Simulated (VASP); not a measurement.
Mo5W, 6 atoms in the cell. The structure is orthorhombic, space group Cmmm (No. 65). The conventional cell has a = 3.165 Å, b = 4.479 Å, c = 13.426 Å, α = 90.00°, β = 90.00°, γ = 90.00°. Within 3.6 Å of Mo (site symmetry mm2) lie 10 Mo at 2.74 to 3.17 Å and 4 W at 2.75 to 3.17 Å. Mo (site symmetry mm2) has 14 Mo at 2.74 to 3.17 Å within 3.6 Å. Within 3.6 Å of Mo (site symmetry mmm) lie 14 Mo at 2.74 to 3.17 Å. Within 3.6 Å of W (site symmetry mmm) lie 6 W at 2.74 to 3.17 Å and 8 Mo at 2.75 to 3.17 Å. 

```yaml
Program: VASP 6.6.1
Task: single point
Functional: PBE
Potentials_or_basis: VASP PAW PBE potentials, release 64 (Mo_sv, W_sv)
Cutoff: 520 eV
k_mesh: 14 × 14 × 4
Occupations: gaussian, width 0.1 eV
Spin: no spin polarisation
Dipole_correction: no
Further_INCAR_settings: ALGO = Fast; EDIFF = 1e-06; NBANDS = 51
```

Potentials or basis: VASP PAW PBE potentials, release 64 (Mo_sv, W_sv).

Run with:

```sh
$ cat potpaw_PBE.64/Mo_sv/POTCAR potpaw_PBE.64/W_sv/POTCAR > POTCAR
$ mpirun -np 1 vasp_std > vasp.out
```

Hardware: 1 thread of Intel Xeon 8481C, with other jobs on the host.

Estimate the wall time of this run.

It took 25 min on 1 thread of Intel Xeon 8481C, with other jobs on the host, peak memory 0.66 GiB. Counts: scf iterations 18, k points 171.
